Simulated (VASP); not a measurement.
## BiOs: single point with PBE

Crystal: BiOs.

```
CELL_PARAMETERS angstrom
3.41144 0.00000 0.00000
0.00000 3.41144 0.00000
0.00000 0.00000 3.41144
ATOMIC_POSITIONS crystal
Bi 0.50000 0.50000 0.50000
Os 0.00000 0.00000 0.00000
```

* Program: VASP 6.6.1
* Task: single point
* Functional: PBE
* Potentials or basis: VASP PAW PBE potentials, release 64 (Bi_d, Os)
* Cutoff: 600 eV
* k mesh: 16 × 16 × 16
* Occupations: gaussian, width 0.1 eV
* Spin: no spin polarisation

The pressure is 0.1 GPa and the band gap on the k mesh is zero (an odd number of electrons rules out a gap without spin polarisation).

Levels at points of the mesh, in eV from the Fermi level:
```
           k point  band 9  band 10  band 11  band 12  band 13  band 14
(0.00, 0.00, 0.00)   -0.68    -0.68    -0.68     0.84     0.84     0.84
(0.50, 0.00, 0.00)   -2.80    -2.80    -0.75     0.28     6.04     6.36
(0.50, 0.50, 0.00)   -3.50    -1.50    -1.50     0.16     0.29     1.49
(0.50, 0.50, 0.50)   -5.69     0.37     0.37     2.27     2.27     2.27
```

Run time: 2.1 min on 1 thread of Intel Xeon 8481C (shared host), peak memory 0.28 GiB.

Caveat: spin-orbit coupling is left out, which moves the levels of the heavy elements.
